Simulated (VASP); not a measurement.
# Si11N16 (a cell with a defect) (vacancy hop of Si in the basal plane) in VASP: further runs

Runs on Si11N16 (a cell with a defect) (vacancy hop of Si in the basal plane). Level: PBE. Tasks: single point.

Program: VASP 6.6.1. These are calculated values, not measurements. Logs are shortened: lines on timing, memory, paths and dates and some standing lists are left out, and cuts for length are marked.

## Step 1: The cell of the first run

The cell holds a defect, 27 atoms: a = 7.664 Å, b = 7.664 Å, c = 5.853 Å, α = 90.00°, β = 90.00°, γ = 120.00°.

## Step 2: Single point, PBE

INCAR reads:

```
SYSTEM = Si11N16
ALGO = Normal
EDIFF = 1E-6
ENCUT = 520
GGA = PE
GGA_COMPAT = .False.
ISIF = 2
ISMEAR = -1
LASPH = .True.
LCHARG = .True.
LELF = .True.
LREAL = .False.
LVHAR = .True.
LWAVE = .False.
NBANDS = 81
NELM = 120
PREC = Accurate
SIGMA = 0.01
```

KPOINTS reads:

```
k-points
0
Gamma
  1 1 1
  0 0 0
```

POSCAR reads:

```
Si11N16
1.0
    7.6639217100      0.0000000000      0.0000000000
   -3.8319608600      6.6371509000      0.0000000000
    0.0000000000      0.0000000000      5.8525451500
Si N
11 16
Direct
    0.2233922353      0.8249165445      0.3774329049
    0.4085019317      0.2252046556      0.1254671314
    0.8211400796      0.5987537111      0.1254662936
    0.1761941911      0.4026329607      0.3738377895
    0.5901486084      0.7684713365      0.3763433835
    0.7701137989      0.1740719702      0.1254221211
    0.2233966358      0.8248940896      0.8734703007
    0.8194122111      0.5963269355      0.6254595009
    0.1762339110      0.4026866266      0.8770331553
    0.5901329830      0.7684221015      0.8745134745
    0.7684551394      0.1734179018      0.6254500065
    0.3284706186      0.6639694643      0.3739474725
    0.6693229944      0.3344753681      0.1254612014
    0.9610268305      0.6762090900      0.3738867958
    0.2934612938      0.9649921554      0.1254350270
    0.6639007366      0.7019553272      0.1254531316
    0.3420105421      0.3155976956      0.3596821057
    0.0273016681      0.3348988575      0.1254172586
    0.7015335574      0.0317585337      0.3738431341
    0.3284764182      0.6640100264      0.8768722299
    0.6797676226      0.3383090643      0.6254995133
    0.9610120556      0.6762211268      0.8770380609
    0.3080146677      0.9435273247      0.6254565854
    0.6688262805      0.7086960419      0.6254208475
    0.3423547306      0.3160337747      0.8913361297
    0.0366042492      0.3170251091      0.6254548411
    0.7015591989      0.0317175594      0.8770335216
```

Potentials or basis: VASP PAW PBE potentials, release 64 (Si, N).

Started as:

```sh
cat potpaw_PBE.64/Si/POTCAR potpaw_PBE.64/N/POTCAR > POTCAR
mpirun -np 1 vasp_gam > vasp.out
```

OUTCAR:

```text
SYSTEM = Si11N16
   EDIFF = 1E-6
   ENCUT = 520
   GGA = PE
   ISIF = 2
   ISMEAR = -1
   LASPH = .True.
   LREAL = .False.
   NELM = 120
   PREC = Accurate

 ion  position               nearest neighbor table
   1  0.223  0.825  0.377-  23 1.66  15 1.74  14 1.75  12 1.78   7 2.90   7 2.95   2 3.04   5 3.05
                             8 3.06   3 3.06   4 3.07
   2  0.409  0.225  0.125-  17 1.72  25 1.72  15 1.73  13 1.74   6 2.99   3 3.02   1 3.04   7 3.04
                             4 3.09   9 3.09
   3  0.821  0.599  0.125-  22 1.73  14 1.73  16 1.74  13 1.76   8 2.93   8 2.93   2 3.02   5 3.05
                            10 3.05   1 3.06   7 3.06   6 3.08
   4  0.176  0.403  0.374-  17 1.71  12 1.74  26 1.74  18 1.76   9 2.91   9 2.94   5 3.01   6 3.07
                             1 3.07  11 3.09   2 3.09
   5  0.590  0.768  0.376-  24 1.72  16 1.74  12 1.75  19 1.75  10 2.92  10 2.94   4 3.01   8 3.04
                             3 3.05   1 3.05  11 3.06   6 3.07
   6  0.770  0.174  0.125-  18 1.72  27 1.73  19 1.73  13 1.75  11 2.93  11 2.93   2 2.99   4 3.07
                             9 3.07   5 3.07  10 3.07   3 3.08
   7  0.223  0.825  0.873-  23 1.66  15 1.74  22 1.75  20 1.78   1 2.90   1 2.95   2 3.04  10 3.05
                             8 3.06   3 3.06   9 3.07
   8  0.819  0.596  0.625-  21 1.71  22 1.75  14 1.75  24 1.75   3 2.93   3 2.93  10 3.04   5 3.04
                             7 3.06   1 3.06  11 3.06
   9  0.176  0.403  0.877-  25 1.71  20 1.74  26 1.74  18 1.76   4 2.91   4 2.94  10 3.00   6 3.07
                             7 3.07  11 3.09   2 3.09
  10  0.590  0.768  0.875-  24 1.72  16 1.74  20 1.75  27 1.75   5 2.92   5 2.94   9 3.00   8 3.04
                             3 3.05   7 3.05  11 3.06   6 3.07
  11  0.768  0.173  0.625-  21 1.71  19 1.75  27 1.75  26 1.78   6 2.93   6 2.93   5 3.06  10 3.06
                             8 3.06   4 3.09   9 3.09
  12  0.328  0.664  0.374-   4 1.74   5 1.75   1 1.78
  13  0.669  0.334  0.125-   2 1.74   6 1.75   3 1.76
  14  0.961  0.676  0.374-   3 1.73   1 1.75   8 1.75
  15  0.293  0.965  0.125-   2 1.73   7 1.74   1 1.74
  16  0.664  0.702  0.125-   5 1.74  10 1.74   3 1.74
  17  0.342  0.316  0.360-   4 1.71   2 1.72
  18  0.027  0.335  0.125-   6 1.72   9 1.76   4 1.76
  19  0.702  0.032  0.374-   6 1.73  11 1.75   5 1.75
  20  0.328  0.664  0.877-   9 1.74  10 1.75   7 1.78
  21  0.680  0.338  0.625-  11 1.71   8 1.71
  22  0.961  0.676  0.877-   3 1.73   7 1.75   8 1.75
  23  0.308  0.944  0.625-   1 1.66   7 1.66
  24  0.669  0.709  0.625-  10 1.72   5 1.72   8 1.75
  25  0.342  0.316  0.891-   9 1.71   2 1.72
  26  0.037  0.317  0.625-   9 1.74   4 1.74  11 1.78
  27  0.702  0.032  0.877-   6 1.73  11 1.75  10 1.75

  LATTYP: Found a hexagonal cell.
 ALAT       =     7.6639217100
 C/A-ratio  =     0.7636488695

  Lattice vectors:

 A1 = (   7.6639217100,   0.0000000000,   0.0000000000)
 A2 = (  -3.8319608600,   6.6371509000,   0.0000000000)
 A3 = (   0.0000000000,   0.0000000000,   5.8525451500)

Analysis of symmetry for initial positions (statically):
=====================================================================
 Subroutine PRICEL returns:
 Original cell was already a primitive cell.

 Routine SETGRP: Setting up the symmetry group for a
 hexagonal supercell.

 Subroutine GETGRP returns: Found  1 space group operations
 (whereof  1 operations were pure point group operations)
 out of a pool of 24 trial point group operations.

The static configuration has the point symmetry C_1 .

Analysis of symmetry for dynamics (positions and initial velocities):
=====================================================================
 Subroutine PRICEL returns:
 Original cell was already a primitive cell.

 Routine SETGRP: Setting up the symmetry group for a
 hexagonal supercell.

 Subroutine GETGRP returns: Found  1 space group operations
 (whereof  1 operations were pure point group operations)
 out of a pool of 24 trial point group operations.

The dynamic configuration has the point symmetry C_1 .

 Subroutine INISYM returns: Found  1 space group operations
 (whereof  1 operations are pure point group operations),
 and found     1 'primitive' translations

----------------------------------------------------------------------------------------

                                     Primitive cell

  volume of cell :     297.6991

  direct lattice vectors                    reciprocal lattice vectors
     7.663921710  0.000000000  0.000000000     0.130481500  0.075333529  0.000000000
    -3.831960860  6.637150900  0.000000000     0.000000000  0.150667058  0.000000000
     0.000000000  0.000000000  5.852545150     0.000000000  0.000000000  0.170865833

  length of vectors
     7.663921710  7.663921718  5.852545150     0.150667058  0.150667058  0.170865833

  position of ions in fractional coordinates (direct lattice)
     0.223392235  0.824916544  0.377432905
     0.408501932  0.225204656  0.125467131
     0.821140080  0.598753711  0.125466294
     0.176194191  0.402632961  0.373837790
     0.590148608  0.768471336  0.376343383
     0.770113799  0.174071970  0.125422121
[... 19 lines left out ...]
     0.036604249  0.317025109  0.625454841
     0.701559199  0.031717559  0.877033522

  ion indices of the primitive-cell ions
   primitive index   ion index
                 1           1
                 2           2
                 3           3
                 4           4
                 5           5
                 6           6
[... 19 lines left out ...]
                26          26
                27          27

----------------------------------------------------------------------------------------

 KPOINTS: k-points

Automatic generation of k-mesh.
 Grid dimensions read from file:
 generate k-points for:    1    1    1

 Generating k-lattice:

  Cartesian coordinates                     Fractional coordinates (reciprocal lattice)
     0.130481500  0.075333529  0.000000000     1.000000000 -0.000000000  0.000000000
     0.000000000  0.150667058  0.000000000     0.000000000  1.000000000  0.000000000
     0.000000000  0.000000000  0.170865833     0.000000000  0.000000000  1.000000000

  Length of vectors
     0.150667058  0.150667058  0.170865833

  Shift w.r.t. Gamma in fractional coordinates (k-lattice)
     0.000000000  0.000000000  0.000000000

 Subroutine IBZKPT returns following result:
 ===========================================

 Found      1 irreducible k-points:

 Following reciprocal coordinates:
            Coordinates               Weight
  0.000000  0.000000  0.000000      1.000000
   k-points           NKPTS =      1   k-points in BZ     NKDIM =      1   number of bands    NBANDS=     81
   number of dos      NEDOS =    301   number of ions     NIONS =     27
   total plane-waves  NPLWV = 172800
   dimension x,y,z NGX =    60 NGY =   60 NGZ =   48
   dimension x,y,z NGXF=   120 NGYF=  120 NGZF=   96
   ions per type =              11  16
   NGX,Y,Z   is equivalent  to a cutoff of  13.02, 13.02, 13.63 a.u.
   NGXF,Y,Z  is equivalent  to a cutoff of  26.03, 26.03, 27.27 a.u.
 SYSTEM =  Si11N16
   PREC   = accura    normal or accurate (medium, high low for compatibility)
   ISTART =      0    job   : 0-new  1-cont  2-samecut
   ICHARG =      2    charge: 1-file 2-atom 10-const
   ISPIN  =      1    spin polarized calculation?
   LNONCOLLINEAR =      F non collinear calculations
   LSORBIT =      F    spin-orbit coupling
   LASPH  =      T    aspherical Exc in radial PAW
   ENCUT  =  520.0 eV  38.22 Ry    6.18 a.u.  14.25 14.25 10.88*2*pi/ulx,y,z
   NELM   =    120;   NELMIN=  2; NELMDL= -5     # of ELM steps
   EDIFF  = 0.1E-05   stopping-criterion for ELM
   LREAL  =      F    real-space projection
   EDIFFG = 0.1E-04   stopping-criterion for IOM
   NSW    =      0    number of steps for IOM
   IBRION =     -1    ionic relax: 0-MD 1-quasi-New 2-CG
   NFREE  =      0    steps in history (QN), initial steepest desc. (CG)
   ISIF   =      2    stress and relaxation
   ISYM   =      2    0-nonsym 1-usesym 2-fastsym
   POTIM  = 0.5000    time-step for ionic-motion
   TEBEG  =    0.0;   TEEND  =   0.0 temperature during run
   PSTRESS=    0.0 pullay stress
   NELECT =     124.0000    total number of electrons
   NUPDOWN=      -1.0000    fix difference up-down
   EMIN   =  10.00;   EMAX   =-10.00  energy-range for DOS
   EFERMI =   0.00;   METHOD = LEGACY
   ISMEAR =    -1;   SIGMA  =   0.01  broadening in eV -4-tet -1-fermi 0-gaus
   EFERMI_NEDOS =   21; number of points for ismear=-14 and -15
   IALGO  =     38    algorithm
   IMIX   =      4    mixing-type and parameters
     AMIX     =   0.40;   BMIX     =  1.00
     AMIX_MAG =   1.60;   BMIX_MAG =  1.00
  volume/ion in A,a.u.               =      11.03        74.41
  Fermi-wavevector in a.u.,A,eV,Ry     =   1.222615  2.310406 20.337802  1.494786
  Thomas-Fermi vector in A             =   2.357755
   LORBIT       =      0    0 simple, 1 ext, 2 COOP (PROOUT), +10 PAW based schemes
   GGA     = PE    functional components
   LHFCALC =     F    Hartree Fock is set to
   AEXX    =    0.0000 exact exchange contribution
   IVDW    =     0    specifies the selected vdW correction
   LEPSILON=     F    determine dielectric tensor
   LRPA    =     F    only Hartree local field effects (RPA)
 non-spin polarized calculation
  energy-cutoff  :      520.00
  volume of cell :      297.70
 maximum number of plane-waves:      3992
 NGX is ok and might be reduce to    60
   NGX = 29   NGY = 29   NGZ = 21

 number of electron     123.9999990 magnetization

 Free energy of the ion-electron system (eV)
  ---------------------------------------------------
  ext. energy  EPLUGINS =         0.00000000
  ---------------------------------------------------
  free energy    TOTEN  =      -208.35266685 eV

  energy without entropy =     -208.34706001  energy(sigma->0) =     -208.34986343

 E-fermi :   5.5445     XC(G=0): -10.4507

 val. band max:        5.5071293303   @ k =   0.0000   0.0000   0.0000
 cond. band min:       5.5794849845   @ k =   0.0000   0.0000   0.0000
 fundamental gap:      0.0723556543
 Fermi energy:         5.5445083773

 k-point     1 :       0.0000    0.0000    0.0000
  band No.  band energies     occupation
      1     -12.2363      2.00000
      2     -10.9563      2.00000
      3     -10.7118      2.00000
      4     -10.3409      2.00000
      5     -10.0830      2.00000
      6      -9.9483      2.00000
[... 66 lines left out ...]
     73      11.4482      0.00000
     74      12.1577      0.00000
 [bands above 74 left out]

------------------------ aborting loop because EDIFF is reached ----------------------------------------

  FORCE on cell =-STRESS in cart. coord.  units (eV):
  Direction    XX          YY          ZZ          XY          YZ          ZX
  --------------------------------------------------------------------------------------
  -------------------------------------------------------------------------------------
  Total        0.8617201     -4.4396395     16.1760962      0.0323586      0.0118153      0.0015802
  in kB        4.6376641    -23.8935544     87.0576178      0.1741498      0.0635884      0.0085043
  external PRESSURE =      22.6005758 kB  Pullay stress =       0.0000000 kB

 VOLUME and BASIS-vectors are now :
 -----------------------------------------------------------------------------
  energy-cutoff  :      520.00
  volume of cell :      297.70
      direct lattice vectors                 reciprocal lattice vectors
     7.663921710  0.000000000  0.000000000     0.130481500  0.075333529  0.000000000
    -3.831960860  6.637150900  0.000000000     0.000000000  0.150667058  0.000000000
     0.000000000  0.000000000  5.852545150     0.000000000  0.000000000  0.170865833

 POSITION                                       TOTAL-FORCE (eV/Angst)
 -----------------------------------------------------------------------------------
     -1.44899      5.47510      2.20894         0.008398     -0.007225     -0.031059
      2.26775      1.49472      0.73430        -0.044236     -0.001388     -0.001630
      3.99875      3.97402      0.73430        -0.007491      0.028853     -0.001351
     -0.19254      2.67234      2.18790         0.008124     -0.007406      0.005899
      1.57810      5.10046      2.20257         0.004086     -0.003065      0.009185
      5.23505      1.15534      0.73404         0.022503     -0.019687      0.000765
[... 19 lines left out ...]
     -0.93430      2.10414      3.66050         0.005946      0.009600     -0.001234
      5.25515      0.21051      5.13288         0.001810      0.009112      0.002664
 -----------------------------------------------------------------------------------
    total drift:                               -0.003993      0.001300     -0.000006

  FREE ENERGIE OF THE ION-ELECTRON SYSTEM (eV)
  ---------------------------------------------------
  free  energy   TOTEN  =      -208.3526668507 eV

  energy  without entropy=     -208.3470600090  energy(sigma->0) =     -208.34986343
```

Wall time 91 s (1 thread of Intel Xeon Platinum 8259CL at 2.50GHz (Skylake/Cascade Lake), shared host); peak memory 0.39 GiB.

Results:

```
Free energy            : -208.3527 eV
Pressure               : 2.3 GPa
Largest force          : 0.076 eV/Å
Band gap on the k mesh : 0.07 eV
```

Forces on the atoms (eV/Å):
```
Si   0.008 -0.007 -0.031
Si  -0.044 -0.001 -0.002
Si  -0.007  0.029 -0.001
Si   0.008 -0.007  0.006
Si   0.004 -0.003  0.009
Si   0.023 -0.020  0.001
Si   0.002 -0.004  0.030
Si  -0.015  0.074  0.000
Si   0.006 -0.007 -0.006
Si   0.005 -0.002 -0.007
Si   0.053 -0.054  0.001
N   -0.008  0.005 -0.003
N    0.002 -0.003  0.001
N    0.002 -0.003  0.004
N    0.002 -0.007  0.000
N   -0.006  0.008  0.000
N   -0.013 -0.004 -0.022
N    0.015 -0.002  0.000
N    0.004  0.007 -0.003
N   -0.006  0.003  0.004
N   -0.041 -0.014  0.000
N    0.006 -0.001 -0.004
N   -0.004  0.008 -0.002
N    0.006 -0.003  0.000
N   -0.010 -0.012  0.023
N    0.006  0.010 -0.001
N    0.002  0.009  0.003
```

Levels at points of the mesh, in eV from the valence-band top:
```tsv
k point	band 58	band 59	band 60	band 61	band 62	band 63	band 64	band 65	band 66	band 67
(0.00, 0.00, 0.00)	-0.72	-0.24	-0.22	-0.01	0.00	0.07	0.30	4.61	4.89	4.99
```

Caveat: the k points lie up to 1.07 Å⁻¹ apart.

## Step 3: Single point, PBE

INCAR reads:

```
SYSTEM = Si11N16
PREC = Accurate
ENCUT = 520
EDIFF = 1E-6
ISMEAR = -1
SIGMA = 0.01
LREAL = .FALSE.
LASPH = .TRUE.
NELM = 120
ALGO = Normal
ISIF = 2
LWAVE = .FALSE.
LCHARG = .FALSE.
GGA = PE
NBANDS = 81
GGA_COMPAT = .FALSE.
```

KPOINTS reads:

```
regular mesh
0
G
  1 1 1
  0 0 0
```

POSCAR reads:

```
Si11N16
1.0
    7.6639217100      0.0000000000      0.0000000000
   -3.8319608600      6.6371509000      0.0000000000
    0.0000000000      0.0000000000      5.8525451500
Si N
11 16
Direct
    0.2254467474      0.8234767317      0.3736119961
    0.4030096765      0.2296135008      0.1251412115
    0.8158197479      0.5912655588      0.1251635103
    0.1774096246      0.4095546756      0.3760981989
    0.6005984264      0.7762957046      0.3771349414
    0.7767783894      0.1785533532      0.1251373524
    0.2254513380      0.8234831957      0.8767859749
    0.4041596547      0.2314352981      0.6251402315
    0.1774160225      0.4095802792      0.8742058631
    0.6005673164      0.7762995932      0.8731856397
    0.7760830352      0.1802817106      0.6251355583
    0.3345810549      0.6712528192      0.3736083854
    0.6642600133      0.3303673543      0.1250611253
    0.9725579278      0.6574821077      0.3595789297
    0.3063456714      0.9723613840      0.1252017458
    0.6707067775      0.7063671514      0.1251582126
    0.3294043990      0.2982807105      0.3735717696
    0.0372372989      0.3356686121      0.1251524421
    0.7142345784      0.0386871860      0.3735953264
    0.3345663704      0.6712630146      0.8767487248
    0.6578256328      0.3201616756      0.6249939525
    0.9725781680      0.6576041104      0.8907814280
    0.2797766906      0.9632425856      0.6251974490
    0.6344390088      0.6915412957      0.6251664848
    0.3293764774      0.2982578990      0.8767171984
    0.0389786393      0.3309317592      0.6251518151
    0.7141908523      0.0386996806      0.8766829116
```

Potentials or basis: VASP PAW PBE potentials, release 64 (Si, N).

Started as:

```sh
cat potpaw_PBE.64/Si/POTCAR potpaw_PBE.64/N/POTCAR > POTCAR
mpirun -np 1 vasp_gam > vasp.out
```

Wall time 1.7 min (1 thread of Intel Xeon Platinum 8259CL at 2.50GHz (Skylake/Cascade Lake), shared host); peak memory 0.39 GiB.

Results (log left out):

| Property | Result |
| --- | --- |
| Free energy | -208.3525 eV |
| Pressure | 2.2 GPa |
| Largest force | 0.022 eV/Å |
| Band gap on the k mesh | 0.08 eV |

Forces on the atoms (eV/Å):
```
Si   0.005  0.005  0.005
Si   0.008  0.003  0.001
Si  -0.005 -0.009  0.000
Si  -0.001 -0.002  0.001
Si  -0.006  0.006 -0.020
Si  -0.003  0.007  0.001
Si   0.004  0.008 -0.005
Si  -0.006  0.002  0.000
Si   0.000 -0.006  0.000
Si  -0.003  0.006  0.020
Si   0.009  0.009 -0.001
N    0.000  0.003  0.001
N   -0.002  0.002  0.003
N   -0.001  0.007 -0.019
N   -0.002 -0.007  0.000
N   -0.005 -0.002 -0.001
N   -0.001 -0.004 -0.002
N   -0.002  0.003 -0.001
N    0.002 -0.006  0.000
N    0.001  0.002  0.000
N   -0.001 -0.015  0.003
N    0.001  0.006  0.015
N    0.000 -0.004 -0.001
N    0.002  0.003  0.000
N    0.001 -0.003  0.001
N    0.000 -0.003  0.001
N    0.002 -0.007  0.000
```

Stress tensor (GPa, compression positive):
```
-1.81  1.24  0.00
 1.24 -0.27  0.01
 0.00  0.01  8.76
```

Levels at points of the mesh, in eV from the valence-band top:
| k point | band 59 | band 60 | band 61 | band 62 | band 63 | band 64 | band 65 | band 66 |
| --- | --- | --- | --- | --- | --- | --- | --- | --- |
| (0.00, 0.00, 0.00) | -0.24 | -0.21 | -0.01 | 0.00 | 0.08 | 0.30 | 4.61 | 4.90 |

Caveat: the k points lie up to 1.07 Å⁻¹ apart.

(Continued in part 2 of 2.)
